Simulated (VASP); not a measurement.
Fe: single point with RPBE

Fe:

```
CELL_PARAMETERS angstrom
-1.39111 1.39111 1.39111
1.39111 -1.39111 1.39111
1.39111 1.39111 -1.39111
ATOMIC_POSITIONS crystal
Fe 0.00000 0.00000 0.00000
```

| Property | Result |
| --- | --- |
| Program | VASP 6.6.1 |
| Task | single point |
| Functional | RPBE |
| Potentials or basis | VASP PAW PBE potentials, release 64 (Fe) |
| Cutoff | 600 eV |
| k mesh | 26 × 26 × 26 |
| Occupations | fermi-dirac, width 0.1 eV |
| Spin | no spin polarisation |

The pressure is -0.4 GPa and the band gap on the k mesh is zero (bands 4 and 5 overlap by 2.02 eV).

Levels at points of the mesh, in eV from the Fermi level:
```csv
k point,band 1,band 2,band 3,band 4,band 5,band 6,band 7,band 8,band 9
"(0.00, 0.00, 0.00)",-8.73,-1.72,-1.72,-1.72,-0.04,-0.04,25.35,25.35,25.35
"(0.50, 0.00, 0.00)",-4.74,-2.97,-0.06,0.20,0.48,1.30,8.33,18.76,21.34
"(0.50, 0.50, 0.50)",-4.48,-4.48,0.99,0.99,0.99,10.41,10.41,10.41,16.50
```

Run time: 33 s on 1 thread of Intel Xeon 8481C (shared host), peak memory 0.18 GiB.

Caveat: the PAW data sets were made with another functional, which shifts forces and pressure a little; the run has no spin polarisation. Spin polarisation is off, so any magnetic state and its effect on volume and gap are missing.
